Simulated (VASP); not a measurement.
InP: single point with PBE+D3(BJ)

InP, a slab with vacuum:

```
CELL_PARAMETERS angstrom
4.20278 0.00000 0.00000
-2.10139 3.63972 0.00000
0.00000 0.00000 18.50848
ATOMIC_POSITIONS crystal
In 0.33333 0.66667 0.27038
In 0.33333 0.66667 0.49915
P 0.66667 0.33333 0.24313
P 0.66667 0.33333 0.47190
```

This cell differs from its parent crystal: layers slid over each other.

| Item | Value |
| --- | --- |
| Program | VASP 6.6.1 |
| Task | single point |
| Functional | PBE |
| Dispersion | D3(BJ) |
| Potentials or basis | VASP PAW PBE potentials, release 64 (In_d, P) |
| Cutoff | 400 eV |
| k mesh | 9 × 9 × 1 |
| Occupations | gaussian, width 0.05 eV |
| Spin | no spin polarisation |

```
Largest force              : 0.084 eV/Å
Band gap on the k mesh     : 0.14 eV (least direct gap 0.44 eV)
Dispersion energy per atom : -0.179 eV
```

Forces in eV/Å, atoms in the order of the input:
```
In   0.000  0.000  0.001
In   0.000  0.000  0.084
P    0.000  0.000 -0.069
P    0.000  0.000 -0.016
```

Levels at points of the mesh, in eV from the valence-band top:
| k point | band 14 | band 15 | band 16 | band 17 | band 18 | band 19 | band 20 | band 21 | band 22 | band 23 |
| --- | --- | --- | --- | --- | --- | --- | --- | --- | --- | --- |
| (0.00, 0.00, 0.00) | -1.96 | -1.21 | -1.21 | -0.30 | -0.30 | 0.14 | 1.05 | 2.57 | 3.94 | 3.94 |

Run time: 98 s on 1 thread of Intel Xeon 8481C (shared host), peak memory 0.33 GiB.

Caveat: the cell differs from its parent crystal (layers slid over each other); semilocal functionals underestimate gaps, and a narrow one can read as zero; spin-orbit coupling is left out, which moves the levels of the heavy elements.
